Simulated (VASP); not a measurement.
# AsP in VASP: notebook, part 2 of 2

VASP 6.6.1. Earlier steps stand in the parts before.

### 4 Single point, PBE+D3(BJ)

INCAR reads:

```
  PREC = Accurate
  ENCUT = 400
  EDIFF = 1E-6
  ISMEAR = 0
  SIGMA = 0.02
  LREAL = F
  LASPH = T
  NELM = 120
  ALGO = Normal
  ISIF = 2
  LWAVE = F
  LCHARG = T
  LDIPOL = T
  IDIPOL = 3
  DIPOL = 0.5 0.5 0.500
  GGA = PE
  IVDW = 12
  LELF = T
  LVHAR = T
  LVACPOTAV = T
  NBANDS = 12
  GGA_COMPAT = F
  NELMDL = -8
```

KPOINTS reads:

```
regular mesh
0
Gamma
  9 9 1
```

POSCAR reads:

```
AsP
1.0
    3.2570000000      0.0000000000      0.0000000000
   -1.6285000000      2.8206447401      0.0000000000
    0.0000000000      0.0000000000     28.0000000000
P As
1 1
Direct
    0.3333333333      0.6666666667      0.5354642857
    0.6666666667      0.3333333333      0.4645357143
```

Potentials or basis: VASP PAW PBE potentials, release 64 (P, As).

On the command line:

```
> cat potpaw_PBE.64/P/POTCAR potpaw_PBE.64/As/POTCAR > POTCAR
> mpirun -np 1 vasp_std > vasp.out
```

OUTCAR:

```text
PREC = Accurate
   ENCUT = 400
   EDIFF = 1E-6
   ISMEAR = 0
   LREAL = F
   LASPH = T
   NELM = 120
   ISIF = 2
   GGA = PE
   IVDW = 12
   NELMDL = -8
 IVDW          = 12

 ion  position               nearest neighbor table
   1  0.333  0.667  0.535-   2 2.73   2 2.73   2 2.73
   2  0.667  0.333  0.465-   1 2.73   1 2.73   1 2.73

  LATTYP: Found a hexagonal cell.
 ALAT       =     3.2570000000
 C/A-ratio  =     8.5968682837

  Lattice vectors:

 A1 = (   3.2570000000,   0.0000000000,   0.0000000000)
 A2 = (  -1.6285000000,   2.8206447401,   0.0000000000)
 A3 = (   0.0000000000,   0.0000000000,  28.0000000000)

Analysis of symmetry for initial positions (statically):
=====================================================================
 Subroutine PRICEL returns:
 Original cell was already a primitive cell.

 Routine SETGRP: Setting up the symmetry group for a
 hexagonal supercell.

 Subroutine GETGRP returns: Found  6 space group operations
 (whereof  6 operations were pure point group operations)
 out of a pool of 24 trial point group operations.

The static configuration has the point symmetry C_3v.

Analysis of symmetry for dynamics (positions and initial velocities):
=====================================================================
 Subroutine PRICEL returns:
 Original cell was already a primitive cell.

 Routine SETGRP: Setting up the symmetry group for a
 hexagonal supercell.

 Subroutine GETGRP returns: Found  6 space group operations
 (whereof  6 operations were pure point group operations)
 out of a pool of 24 trial point group operations.

The dynamic configuration has the point symmetry C_3v.

 Subroutine INISYM returns: Found  6 space group operations
 (whereof  6 operations are pure point group operations),
 and found     1 'primitive' translations

----------------------------------------------------------------------------------------
[... 113 lines left out ...]
  energy-cutoff  :      400.00
  volume of cell :      257.23
 maximum number of plane-waves:      4705
 NGX is ok and might be reduce to    24
   NGX = 11   NGY = 11   NGZ = 91

 number of electron      10.0000000 magnetization

 dipolmoment           0.000000      0.000000     -0.000277 electrons x Angstroem

 number of electron       9.9999999 magnetization

 dipolmoment           0.000000      0.000000      0.026937 electrons x Angstroem

 Free energy of the ion-electron system (eV)
  ---------------------------------------------------
  ext. energy  EPLUGINS =         0.00000000
  ---------------------------------------------------
  free energy    TOTEN  =        -8.28627305 eV

  energy without entropy =       -8.28612204  energy(sigma->0) =       -8.28619754

 E-fermi :  -2.8179     XC(G=0):  -2.1337

 val. band max:       -2.8492325738   @ k =   0.4444   0.0000   0.0000
 cond. band min:      -2.7829162750   @ k =   0.3333   0.1111   0.0000
 fundamental gap:      0.0663162988
 Fermi energy:        -2.8178843225

 k-point     1 :       0.0000    0.0000    0.0000
  band No.  band energies     occupation
      1     -16.2829      2.00000
      2     -12.4861      2.00000
      3      -6.1032      2.00000
      4      -1.0953      0.00000
      5      -1.0380      0.00000
      6      -1.0380      0.00000
      7       0.8454      0.00000
      8       0.8454      0.00000
      9       1.1521      0.00000
     10       1.5992      0.00000
     11       1.7350      0.00000
     12       2.3010      0.00000
[... 151 lines left out ...]
 k-point    12 :       0.3333    0.3333    0.0000
  band No.  band energies     occupation
      1     -12.5091      2.00000
      2     -11.8295      2.00000
      3      -7.0271      2.00000
      4      -6.0082      2.00000
      5      -5.9495      2.00000
      6      -3.6016      2.00000
      7      -1.2116      0.00000
      8      -0.9441      0.00000
      9       3.8595      0.00000
     10       5.8504      0.00000
     11       6.0520      0.00000
     12       6.5875      0.00000

------------------------ aborting loop because EDIFF is reached ----------------------------------------

 Edisp (eV)   -0.44141

 E8    (eV) :    -0.1894

  FORCE on cell =-STRESS in cart. coord.  units (eV):
  Direction    XX          YY          ZZ          XY          YZ          ZX
  --------------------------------------------------------------------------------------
  -------------------------------------------------------------------------------------
  Total      -2.95098    -2.95098    -4.67745     0.00000     0.00000     0.00000
  in kB     -18.38028   -18.38028   -29.13369     0.00000     0.00000     0.00000
  external pressure =      -21.96 kB  Pullay stress =        0.00 kB

 VOLUME and BASIS-vectors are now :
 -----------------------------------------------------------------------------
  energy-cutoff  :      400.00
  volume of cell :      257.23
      direct lattice vectors                 reciprocal lattice vectors
     3.257000000  0.000000000  0.000000000     0.307031010  0.177264436  0.000000000
    -1.628500000  2.820644740  0.000000000     0.000000000  0.354528873  0.000000000
     0.000000000  0.000000000 28.000000000     0.000000000  0.000000000  0.035714286

 POSITION                                       TOTAL-FORCE (eV/Angst)
 -----------------------------------------------------------------------------------
     -0.00000      1.88043     14.99300         0.000000     -0.000000     -2.352792
      1.62850      0.94021     13.00700        -0.000000      0.000000      2.352792
 -----------------------------------------------------------------------------------
    total drift:                                0.000000     -0.000000     -0.000097

  FREE ENERGIE OF THE ION-ELECTRON SYSTEM (eV)
  ---------------------------------------------------
  free  energy   TOTEN  =        -8.7276796665 eV

  energy  without entropy=       -8.7275286554  energy(sigma->0) =       -8.72760416

 vacuum level on the upper side and lower side of the slab         1.861         1.331
```

It took 1.8 min on 1 thread of Intel Xeon 8259CL, shared host; peak memory 0.31 GiB.

Results:

```yaml
Free_energy: -8.7277 eV
Largest_force: 2.353 eV/Å
Band_gap_on_the_k_mesh: zero (bands 5 and 6 overlap by 2.56 eV)
Dispersion_energy_per_atom: -0.221 eV
```

Forces on the atoms (eV/Å):
```
P    0.000  0.000 -2.353
As   0.000  0.000  2.353
```

### 5 Single point, PBE+D3(BJ)

This run uses another cell than the first one.

INCAR reads:

```
SYSTEM = AsP
  ALGO = Normal
  DIPOL = 0.5 0.5 0.500
  EDIFF = 1E-6
  ENCUT = 400
  GGA = PE
  GGA_COMPAT = .FALSE.
  IDIPOL = 3
  ISIF = 2
  ISMEAR = 0
  IVDW = 12
  LASPH = .TRUE.
  LCHARG = .TRUE.
  LDIPOL = .TRUE.
  LELF = .TRUE.
  LREAL = .FALSE.
  LVACPOTAV = .TRUE.
  LVHAR = .TRUE.
  LWAVE = .FALSE.
  NBANDS = 12
  NELM = 120
  NELMDL = -8
  PREC = Accurate
  SIGMA = 0.02
```

KPOINTS reads:

```
k-points
0
G
  9 9 1
  0 0 0
```

POSCAR reads:

```
AsP
1.0
    3.3450000000      0.0000000000      0.0000000000
   -1.6725000000      2.8968549756      0.0000000000
    0.0000000000      0.0000000000     28.0000000000
P As
1 1
Direct
    0.3333333333      0.6666666667      0.5101250000
    0.6666666667      0.3333333333      0.4898750000
```

On the command line:

```
> cat potpaw_PBE.64/P/POTCAR potpaw_PBE.64/As/POTCAR > POTCAR
> mpirun -np 1 vasp_std > vasp.out
```

Run time: 1.8 min. Hardware: 1 thread of Intel Xeon 8259CL, shared host; peak memory 0.32 GiB.

The run converged. Its results:

```
Free energy                : -6.5437 eV
Largest force              : 6.153 eV/Å
Band gap on the k mesh     : zero (bands 5 and 6 overlap by 1.65 eV)
Dispersion energy per atom : -0.230 eV
```

Forces in eV/Å, atoms in the order of the input:
```
P    0.000  0.000  6.153
As   0.000  0.000 -6.153
```

Levels at points of the mesh, in eV from the Fermi level:
| k point | band 1 | band 2 | band 3 | band 4 | band 5 | band 6 | band 7 | band 8 | band 9 | band 10 |
| --- | --- | --- | --- | --- | --- | --- | --- | --- | --- | --- |
| (0.00, 0.00, 0.00) | -18.16 | -7.18 | -4.56 | -4.56 | 0.23 | 0.42 | 1.18 | 1.18 | 3.43 | 3.84 |

### 6 The runs side by side

| cell | gap on the mesh (eV) | largest force (eV/Å) |
| --- | --- | --- |
| a = 3.257, b = 3.257, c = 28.000 Å, angles 90.0, 90.0, 120.0°, 2 atoms, atomic positions A | none | 7.91 |
| a = 3.257, b = 3.257, c = 28.000 Å, angles 90.0, 90.0, 120.0°, 2 atoms, atomic positions B | 0.56 | 0.78 |
| a = 3.257, b = 3.257, c = 28.000 Å, angles 90.0, 90.0, 120.0°, 2 atoms, atomic positions C | none | 2.35 |
| a = 3.345, b = 3.345, c = 28.000 Å, angles 90.0, 90.0, 120.0°, 2 atoms, atomic positions D | none | 6.15 |

Alike in all rows: task single point; level PBE+D3(BJ); potentials or basis VASP PAW PBE potentials, release 64 (P, As); no spin polarisation; k mesh 9 × 9 × 1; cutoff (eV) 400; smearing gaussian 0.02 eV.

Total energies depend on the potentials used, so only differences within one code and one set of settings carry meaning.
